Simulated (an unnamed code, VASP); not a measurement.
**One calculation of Y, two programs**

```xyz
2
Lattice="3.7082 0.0000 0.0000 -1.8541 3.2114 0.0000 0.0000 0.0000 5.6948" Properties=species:S:1:pos:R:3 pbc="T T T"
Y     0.0000    2.1409    1.4237
Y     1.8541    1.0705    4.2711
```

Change from the starting cell: x and y stretched by +1.5 %, z held.

Alike in both runs: task single point; functional PBE; k mesh 14 × 14 × 8; occupations fermi-dirac, width 0.08 eV; no spin polarisation.

```csv
,VASP,unnamed code
version,VASP 6.6.1,unnamed code
potentials or method,"VASP PAW PBE potentials, release 64 (Y_sv), cutoff 520 eV","all-electron LAPW, scalar-relativistic"
```

|  | VASP | unnamed code | unnamed code less VASP |
| --- | --- | --- | --- |
| pressure (GPa) | -1.3 | -1.2 | +0.10 |
| traceless stress, the component that is largest in VASP (GPa) | 0.54 | 0.54 | -0.001 |

The unnamed code ran all-electron here, and VASP with PAW potentials.
